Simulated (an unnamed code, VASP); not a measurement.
Two plane-wave programs on LaAgS2

```
Ag La S
1.0
     3.93514    0.00000    0.00000
     0.00000    3.93514    0.00000
     0.00000    0.00000   12.52934
Ag La S
2 2 4
Direct
  0.75000 0.25000 0.00000
  0.25000 0.75000 0.00000
  0.25000 0.25000 0.68118
  0.75000 0.75000 0.31882
  0.25000 0.25000 0.24782
  0.75000 0.75000 0.75218
  0.75000 0.25000 0.50000
  0.25000 0.75000 0.50000
```

Alike in both runs: functional PBE; k mesh 5 × 5 × 2; occupations tetrahedron; no spin polarisation.

The unnamed code relaxed the structure, and its values are those at the end. VASP's run is a single point on that final structure, the one shown.

|  | VASP | unnamed code |
| --- | --- | --- |
| version | VASP 6.6.1 | unnamed code |
| potentials or method | VASP PAW PBE potentials, release 64 (Ag, La, S) | PAW plane waves |
| plane-wave cutoff (eV) | 520 | 420 |
| valence electrons in the cell | 68 | 84 |

The unnamed code gave:

```
gap on the k mesh at the Fermi level (eV) : none
pressure (GPa)                            : 0.0
rms of the force components (eV/Å)        : 0.000
```

Estimate VASP's values.

gap on the k mesh at the Fermi level (eV): none; pressure (GPa): -0.1; rms of the force components (eV/Å): 0.005.

A gap of «none» marks a metal or a gap that the smearing closes. VASP's potentials hold 68 valence electrons a cell and the unnamed code's 84, so a difference there can come from the potentials and not from the codes. The unnamed code's warnings: band table not solved further, forces under tetrahedra, tetrahedron derivatives may miss energy slope.

Neither program's run includes spin-orbit coupling.

How long it took:

- unnamed code: 187 s of wall time on 1 thread of an Arm Neoverse V2, started by `dft run input.yaml --threads 1 --pin off --max-ram 2560MiB --backend cpu --events-out ev --progress --plain --runs-dir out`.

Each run was timed once on a shared host, so it is rough. The unnamed code's time covers its whole relaxation, of 21 steps. The unnamed code was a development build.
